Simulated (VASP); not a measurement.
# TiAl (P1) in VASP: notebook, part 2 of 2

VASP 6.6.1.

## (3) Single point, PBE

This run uses another cell than the first one, of 16.46 Å³/atom.

File INCAR:

```
SYSTEM = TiAl
PREC = Accurate
ENCUT = 520
EDIFF = 1E-7
ISMEAR = 0
SIGMA = 0.1
LREAL = Auto
LASPH = .True.
NELM = 80
ALGO = Fast
ISIF = 2
LWAVE = .False.
LCHARG = .False.
GGA = PE
NBANDS = 91
ISYM = 0
```

File KPOINTS:

```
Automatic mesh
0
Gamma
  2 2 2
  0.5 0.5 0.5
```

File POSCAR:

```
TiAl
1.0
   -4.3304570737      5.0309573139     -1.6183221806
   -4.2610109152     -1.5725641254      4.9598930037
    1.5088971871      5.2162608678      5.2146427162
Al Ti
10 10
Direct
    0.6048672288      0.1065340292      0.1522522508
    0.1112109559      0.6111902117      0.1440267030
    0.6880860431      0.6944336257      0.1541002876
    0.3010033344      0.8191613007      0.3511111091
    0.3891037406      0.3830587932      0.3529246820
    0.5171937658      0.0066971944      0.5487680000
    1.0137359877      0.5028095437      0.5459977671
    0.5923600110      0.5920591150      0.5550292278
    0.7062790438      0.2087174083      0.7471827159
    0.7913284683      0.7847415204      0.7526986293
    0.9751799311      0.9882590869      0.9556430793
    0.4920030782      0.4823236248      0.9606413374
    0.1813400731      0.1968941804      0.1507365665
    0.8069696066      0.3186145050      0.3363573723
    0.0783139520      0.0914734359      0.5638315640
    0.8987268111      0.8854944956      0.3543574310
    0.2107474827      0.7123268284      0.7450771642
    0.3002008580      0.2926010415      0.7389693055
    0.9195259650      0.4142575318      0.9429389274
    0.3994854099      0.9138837794      0.9568883195
```

Potentials or basis: VASP PAW PBE potentials, release 64 (Al, Ti_sv).

Run with:

```bash
$ cat potpaw_PBE.64/Al/POTCAR potpaw_PBE.64/Ti_sv/POTCAR > POTCAR
$ mpirun -np 1 vasp_std > vasp.out
```

OUTCAR:

```text
SYSTEM = TiAl
   PREC = Accurate
   ENCUT = 520
   EDIFF = 1E-7
   ISMEAR = 0
   LREAL = Auto
   LASPH = .True.
   NELM = 80
   ISIF = 2
   GGA = PE
   ISYM = 0

 ion  position               nearest neighbor table
   1  0.605  0.107  0.152-  12 2.78  20 2.79  14 2.79   3 2.80   5 2.81  11 2.81   4 2.84   6 2.84
                             9 2.91  13 2.93  16 2.93  19 2.99
   2  0.111  0.611  0.144-  19 2.78  13 2.79  20 2.82  16 2.83  11 2.83   4 2.85  12 2.85  14 2.86
                            17 2.86   7 2.89   5 2.89   3 2.90
   3  0.688  0.694  0.154-  14 2.77  11 2.80   1 2.80  12 2.82  16 2.83  20 2.87   8 2.88  10 2.88
                             2 2.90  19 2.91   4 2.91   5 2.92
   4  0.301  0.819  0.351-  16 2.76   6 2.83  17 2.83  20 2.83  13 2.83   1 2.84   2 2.85  15 2.86
                             7 2.89   3 2.91   8 2.94   5 2.96
   5  0.389  0.383  0.353-  18 2.77   1 2.81  13 2.81  12 2.82   7 2.83   6 2.83  14 2.84   8 2.88
                             2 2.89  15 2.91   3 2.92   4 2.96
   6  0.517  0.007  0.549-   9 2.77   8 2.80  18 2.82   4 2.83   5 2.83  10 2.83   1 2.84  16 2.87
                            17 2.88  14 2.91  20 2.93  15 3.00
   7  0.014  0.503  0.546-  15 2.76  16 2.82  18 2.82   5 2.83  14 2.84  17 2.84  19 2.85  10 2.88
                             2 2.89   4 2.89   9 2.89   8 2.90
   8  0.592  0.592  0.555-  10 2.77   6 2.80  18 2.82   9 2.82  17 2.85  14 2.87   3 2.88  16 2.88
                             5 2.88   7 2.90  12 2.91   4 2.94
   9  0.706  0.209  0.747-   6 2.77  15 2.78  18 2.81   8 2.82  11 2.82  12 2.85  10 2.87  19 2.88
[... 9 lines left out ...]
  14  0.807  0.319  0.336-   3 2.77   1 2.79  13 2.81  19 2.83   7 2.84   5 2.84   2 2.86   8 2.87
                             6 2.91   9 2.95
  15  0.078  0.091  0.564-   7 2.76   9 2.78  18 2.79  11 2.81  16 2.81  17 2.82  10 2.84   4 2.86
                             5 2.91   6 3.00
  16  0.899  0.885  0.354-   4 2.76  15 2.81   7 2.82   3 2.83   2 2.83  10 2.86  13 2.86  11 2.86
                             6 2.87   8 2.88   1 2.93
  17  0.211  0.712  0.745-  15 2.82   4 2.83  19 2.83   7 2.84  20 2.85   8 2.85   2 2.86  18 2.86
                            10 2.87   6 2.88  11 2.90
  18  0.300  0.293  0.739-   5 2.77  15 2.79   9 2.81   6 2.82   8 2.82   7 2.82  20 2.84  17 2.86
                            12 2.87  19 2.89
  19  0.920  0.414  0.943-   2 2.78  13 2.78  10 2.78  14 2.83  17 2.83   7 2.85  11 2.85   9 2.88
                            18 2.89  12 2.91   3 2.91   1 2.99
  20  0.399  0.914  0.957-   1 2.79  13 2.82   2 2.82   4 2.83  18 2.84  17 2.85   3 2.87   9 2.90
[... 150 lines left out ...]
 maximum number of plane-waves:      8894
 NGX is ok and might be reduce to    50

 number of electron     150.0000005 magnetization

 Free energy of the ion-electron system (eV)
  ---------------------------------------------------
  ext. energy  EPLUGINS =         0.00000000
  ---------------------------------------------------
  free energy    TOTEN  =      -121.50878471 eV

  energy without entropy =     -121.44596812  energy(sigma->0) =     -121.47737642

 E-fermi :   8.2083     XC(G=0): -10.9794

 val. band max:        8.2017023081   @ k =   0.2500  -0.2500   0.2500
 cond. band min:       8.2902007835   @ k =  -0.2500  -0.2500   0.2500
 fundamental gap:      0.0884984754
 Fermi energy:         8.2082828719

 k-point     1 :       0.2500    0.2500    0.2500
  band No.  band energies     occupation
      1     -48.4755      2.00000
      2     -48.4537      2.00000
      3     -48.4285      2.00000
      4     -48.4153      2.00000
      5     -48.4055      2.00000
      6     -48.3836      2.00000
[... 349 lines left out ...]
     86       9.4163      0.00000
     87       9.5377      0.00000
 [bands above 87 left out]

------------------------ aborting loop because EDIFF is reached ----------------------------------------

  FORCE on cell =-STRESS in cart. coord.  units (eV):
  Direction    XX          YY          ZZ          XY          YZ          ZX
  --------------------------------------------------------------------------------------
  -------------------------------------------------------------------------------------
  Total       -0.1919097      0.0202533     -0.0066193      0.0515676      0.1048267      0.0761876
  in kB       -0.9342383      0.0985953     -0.0322234      0.2510372      0.5103083      0.3708900
  external PRESSURE =      -0.2892888 kB  Pullay stress =       0.0000000 kB

 VOLUME and BASIS-vectors are now :
 -----------------------------------------------------------------------------
  energy-cutoff  :      520.00
  volume of cell :      329.12
      direct lattice vectors                 reciprocal lattice vectors
    -4.330457074  5.030957314 -1.618322181    -0.103526993  0.090252557 -0.060324228
    -4.261010915 -1.572564125  4.959893004    -0.105361540 -0.061193821  0.091699986
     1.508897187  5.216260868  5.214642716     0.068085572  0.086213485  0.085826368

 POSITION                                       TOTAL-FORCE (eV/Angst)
 -----------------------------------------------------------------------------------
     -2.84356      3.66972      0.34347         0.005774      0.010728     -0.002387
     -2.86856      0.34964      3.60251        -0.003477     -0.002833     -0.000271
     -5.70619      3.17352      3.13435         0.012714     -0.003642     -0.000069
     -4.26415      2.05764      5.40675        -0.001079     -0.005801     -0.001493
     -2.78469      3.19613      3.11061        -0.016532     -0.004413     -0.007699
     -1.44019      5.45397      2.05786        -0.006941      0.005159     -0.010451
[... 12 lines left out ...]
     -4.32433      8.89326      5.48367        -0.002470     -0.005166      0.000426
     -4.18018      5.56403      8.87610        -0.011197     -0.005164      0.004452
 -----------------------------------------------------------------------------------
    total drift:                               -0.014778     -0.031712      0.022984

  FREE ENERGIE OF THE ION-ELECTRON SYSTEM (eV)
  ---------------------------------------------------
  free  energy   TOTEN  =      -121.5087847092 eV

  energy  without entropy=     -121.4459681210  energy(sigma->0) =     -121.47737642
```

OSZICAR:

```text
N       E                     dE             d eps       ncg     rms          rms(c)
DAV:   1     0.192092362497E+04    0.19209E+04   -0.69199E+04   728   0.180E+03
DAV:   2     0.146037790825E+03   -0.17749E+04   -0.17379E+04   728   0.579E+02
DAV:   3    -0.950778299928E+02   -0.24112E+03   -0.23301E+03  1132   0.183E+02
[... 13 lines left out ...]
RMM:  63    -0.121508784459E+03   -0.99812E-07   -0.15840E-06  1044   0.486E-03    0.164E-03
RMM:  64    -0.121508784567E+03   -0.10846E-06   -0.15740E-06  1112   0.474E-03    0.168E-03
RMM:  65    -0.121508784633E+03   -0.65833E-07   -0.11121E-06  1016   0.450E-03    0.167E-03
RMM:  66    -0.121508784665E+03   -0.31978E-07   -0.12009E-06  1092   0.455E-03    0.148E-03
RMM:  67    -0.121508784709E+03   -0.44223E-07   -0.89146E-07  1033   0.451E-03
   1 F= -.12150878E+03 E0= -.12147738E+03  d E =-.628166E-01
```

stdout:

```text
POSCAR found type information on POSCAR AlTi
[... 32 lines left out ...]
 num prob  num prob  num prob WARNING in EDDRMM: call to ZHEGV failed, returncode =   6  3     50
 num prob  num prob  num prob  num prob  num prob  num prob  num prob WARNING in EDDRMM: call to ZHEGV failed, returncode =   8  4     42
 num prob  num prob  num prob  num prob  num prob  num prob  num prob  num prob  num prob  num prob  num prob  num prob  num prob  num prob  num prob  num prob  num prob  num prob  num prob  num prob  num prob  num prob  num prob  num prob  num prob  num prob  num prob  num prob  num prob  num prob  num prob  num prob  num prob  num prob  num prob  num prob  num prob  num prob  num prob  num prob  num prob RMM:  55    -0.121508782513E+03   -0.48886E-06   -0.57968E-06  1126   0.682E-03    0.166E-03
 num prob  num prob  num prob  num prob  num prob  num prob  num prob  num prob  num prob  num prob  num prob  num prob
```

Wall time 8.8 min (1 thread of Intel Xeon 6975P-C (Granite Rapids), shared host); peak memory 0.41 GiB.

What came out:

- Free energy: -121.5088 eV
- Pressure: 0.0 GPa
- Largest force: 0.029 eV/Å

Forces on the atoms (eV/Å):
```
Al   0.006  0.011 -0.002
Al  -0.003 -0.003  0.000
Al   0.013 -0.004  0.000
Al  -0.001 -0.006 -0.001
Al  -0.017 -0.004 -0.008
Al  -0.007  0.005 -0.010
Al   0.007  0.007 -0.003
Al   0.004  0.001 -0.001
Al  -0.013 -0.003 -0.016
Al  -0.008 -0.010  0.001
Ti  -0.006  0.015 -0.010
Ti   0.001 -0.003  0.005
Ti   0.013 -0.011  0.001
Ti   0.004  0.008  0.009
Ti  -0.027 -0.010 -0.005
Ti   0.012  0.014  0.001
Ti   0.011  0.007  0.024
Ti   0.026 -0.003  0.012
Ti  -0.002 -0.005  0.000
Ti  -0.011 -0.005  0.004
```

Levels at points of the mesh, in eV from the Fermi level:
| k point | band 73 | band 74 | band 75 | band 76 | band 77 | band 78 |
| --- | --- | --- | --- | --- | --- | --- |
| (0.25, 0.25, 0.25) | -0.35 | -0.19 | -0.07 | 0.19 | 0.34 | 0.35 |

Caveat: the k points lie up to 0.48 Å⁻¹ apart.

## (4) Single point, PBE

INCAR: that of step 3 with these lines changed.

```diff
@@ -9,7 +9,9 @@
 NELM = 80
-ALGO = Fast
+ALGO = Normal
 ISIF = 2
 LWAVE = .False.
-LCHARG = .False.
+LCHARG = .True.
 GGA = PE
+LELF = .True.
+LVHAR = .True.
 NBANDS = 91
```

KPOINTS is that of step 3.

File POSCAR:

```
TiAl
1.0
   -5.0239078865      4.2942833995     -1.4989986092
   -5.2241928560     -1.3830745291      5.2429105480
    1.5331057067      4.3548028918      5.1031450709
Al Ti
10 10
Direct
    0.4902931076      0.4465508325      0.9838741524
    0.1040646687      0.6506210756      0.1063129494
    0.6949531549      0.6517997918      0.1876682128
    0.8029913744      0.2457786466      0.2948270231
    0.3063571742      0.8449740034      0.3078805405
    0.4120125154      0.4465155359      0.3998986412
    0.5107645544      1.0461731376      0.5099669994
   -0.0167252130      0.4532275467      0.4918702563
    0.8834554620      0.8495799530      0.4035118362
    0.1872133054      0.6477621984      0.6942481092
    0.0209900896      1.0500986883      1.0275727091
    0.5978987532      0.0471846641      0.1032681396
    0.2144126852      0.2543408217      0.2170646917
    0.0996632169      0.0425508934      0.5915848014
    0.5892076784      0.6466627975      0.5970157849
    0.7168432651      0.2439341760      0.7138767733
    0.2944954119      0.2514156824      0.7725146311
    0.8099102640      0.8648938889      0.8136341402
    0.9014569012      0.4485959706      0.9022980507
    0.3977096133      0.8561561591      0.8877093057
```

Run with:

```bash
$ cat potpaw_PBE.64/Al/POTCAR potpaw_PBE.64/Ti_sv/POTCAR > POTCAR
$ mpirun -np 1 vasp_std > vasp.out
```

It took 3 min on 1 thread of Intel Xeon 6975P-C (Granite Rapids), shared host; peak memory 0.39 GiB.

The run converged. Its results:

- Free energy: -121.1343 eV
- Pressure: 0.0 GPa
- Largest force: 0.039 eV/Å

Forces on the atoms (eV/Å):
```
Al  -0.001  0.001 -0.002
Al   0.004  0.000  0.004
Al   0.001  0.010 -0.005
Al   0.005 -0.006 -0.010
Al   0.004  0.004  0.000
Al  -0.008  0.001  0.006
Al   0.002 -0.006  0.014
Al  -0.002  0.005  0.003
Al  -0.009  0.012  0.002
Al   0.000 -0.002  0.000
Ti   0.008  0.005  0.002
Ti  -0.012 -0.033 -0.002
Ti   0.007  0.005 -0.005
Ti   0.000 -0.016 -0.001
Ti   0.004 -0.007 -0.008
Ti   0.009  0.036  0.010
Ti   0.011 -0.007 -0.007
Ti   0.001 -0.016  0.015
Ti  -0.021  0.006 -0.010
Ti  -0.003  0.009 -0.004
```

Stress tensor (GPa, compression positive):
```
-0.01  0.04 -0.07
 0.04 -0.11  0.02
-0.07  0.02  0.04
```

Levels at points of the mesh, in eV from the Fermi level:
```csv
k point,band 73,band 74,band 75,band 76,band 77,band 78
"(0.25, 0.25, 0.25)",-0.26,-0.21,-0.07,0.09,0.29,0.37
```

Caveat: the k points lie up to 0.48 Å⁻¹ apart.

## (5) Single point, PBE

File INCAR:

```
ALGO     = Fast           # electronic algorithm
EDIFF    = 1E-6           # SCF threshold, eV
ENCUT    = 520            # plane-wave cutoff, eV
GGA      = PE             # functional
ISIF     = 2              # what is computed and relaxed
ISMEAR   = 0              # smearing method
ISYM     = 0            
LASPH    = T              # aspherical terms in the spheres
LCHARG   = F              # write CHGCAR
LREAL    = Auto         
LWAVE    = F              # write WAVECAR
NBANDS   = 91             # bands
NELM     = 100            # most SCF steps
PREC     = Accurate       # precision mode
SIGMA    = 0.1            # smearing width, eV
```

File KPOINTS:

```
k-points
0
Gamma
  3 3 3
```

File POSCAR:

```
TiAl
1.0
   -4.3219653074      5.0321943261     -1.6279630667
   -4.2542251710     -1.5808813029      4.9689874935
    1.5143952980      5.2173906642      5.2226031955
Al Ti
10 10
Direct
    0.6051538077      0.1085749950      0.1523485846
    0.1117089021      0.6124766199      0.1434721113
    0.6857339722      0.6930785295      0.1539351022
    0.3021071874      0.8207152115      0.3508801844
    0.3884766390      0.3833165669      0.3531627835
    0.5194163020      0.0071894958      0.5490136706
    0.0144680925      0.5031726198      0.5456111867
    0.5890749402      0.5904871425      0.5559910374
    0.7073484537      0.2102030249      0.7483870639
    0.7920235717      0.7840283913      0.7528692311
    0.9745843014      0.9879269600      0.9572027443
    0.4893898491      0.4837213502      0.9598522623
    0.1809055104      0.1972271900      0.1495845987
    0.8075881863      0.3191746603      0.3385541442
    0.0743587022      0.0912447403      0.5626895111
    0.9007309998      0.8854900267      0.3519186187
    0.2120771247      0.7137850228      0.7427714987
    0.2987248636      0.2867389194      0.7417734738
    0.9206009503      0.4136922067      0.9429325025
    0.4031893908      0.9132875786      0.9565821296
```

Run with:

```bash
$ cat potpaw_PBE.64/Al/POTCAR potpaw_PBE.64/Ti_sv/POTCAR > POTCAR
$ mpirun -np 1 vasp_std > vasp.out
```

Wall time 28 min (1 thread of Intel Xeon 6975P-C (Granite Rapids), shared host); peak memory 0.54 GiB.

The run converged. Its results:

* Free energy: -121.5914 eV
* Pressure: -0.1 GPa
* Largest force: 0.030 eV/Å
* Band gap on the k mesh: zero (bands 75 and 76 overlap by 0.15 eV)

Forces on the atoms (eV/Å):
```
Al   0.003 -0.001 -0.002
Al   0.001  0.001 -0.006
Al   0.000  0.010  0.004
Al  -0.009  0.004 -0.001
Al  -0.001  0.002 -0.005
Al  -0.003  0.012 -0.009
Al   0.002  0.000  0.009
Al  -0.012 -0.011 -0.009
Al   0.002 -0.003  0.010
Al   0.003  0.004 -0.010
Ti  -0.014 -0.002 -0.008
Ti  -0.002 -0.001 -0.019
Ti   0.021 -0.011 -0.010
Ti  -0.005 -0.003  0.015
Ti   0.005 -0.010 -0.007
Ti   0.008  0.001  0.007
Ti  -0.021 -0.004  0.021
Ti   0.019  0.014  0.007
Ti  -0.009  0.002  0.006
Ti   0.014 -0.004  0.007
```

Levels at points of the mesh, in eV from the Fermi level:
```tsv
k point	band 71	band 72	band 73	band 74	band 75	band 76	band 77	band 78	band 79	band 80
(0.00, 0.00, 0.00)	-0.42	-0.26	-0.14	-0.08	0.11	0.13	0.24	0.43	0.44	0.54
```

## (6) Overview

```csv
task,cell,k mesh,cutoff (eV),second try,gap on the mesh (eV),pressure (GPa),largest force (eV/Å)
relaxation of cell and atoms,"relaxed from a = 6.777, b = 7.529, c = 6.882 Å, angles 75.8, 85.9, 75.9°, 20 atoms, atomic positions A",3 × 3 × 3,550,timeout,none,-0.1,0.03
single point,"a = 6.832, b = 6.725, c = 7.529 Å, angles 77.2, 77.3, 86.9°, 20 atoms, atomic positions B","2 × 2 × 2, shifted",520,-,-,0.0,0.03
single point,"a = 6.777, b = 7.529, c = 6.882 Å, angles 75.8, 85.9, 75.9°, 20 atoms, atomic positions A","2 × 2 × 2, shifted",520,-,-,0.0,0.04
single point,"a = 6.830, b = 6.730, c = 7.536 Å, angles 77.2, 77.4, 87.1°, 20 atoms, atomic positions C",3 × 3 × 3,520,-,none,-0.1,0.03
```

Alike in all rows: level PBE; potentials or basis VASP PAW PBE potentials, release 64 (Al, Ti_sv); no spin polarisation; smearing gaussian 0.1 eV.

Caveats: some runs use coarse meshes.

Total energies depend on the potentials used, so only differences within one code and one set of settings carry meaning.

The gap in the log of VASP goes by the Fermi energy; the results here count the filled bands.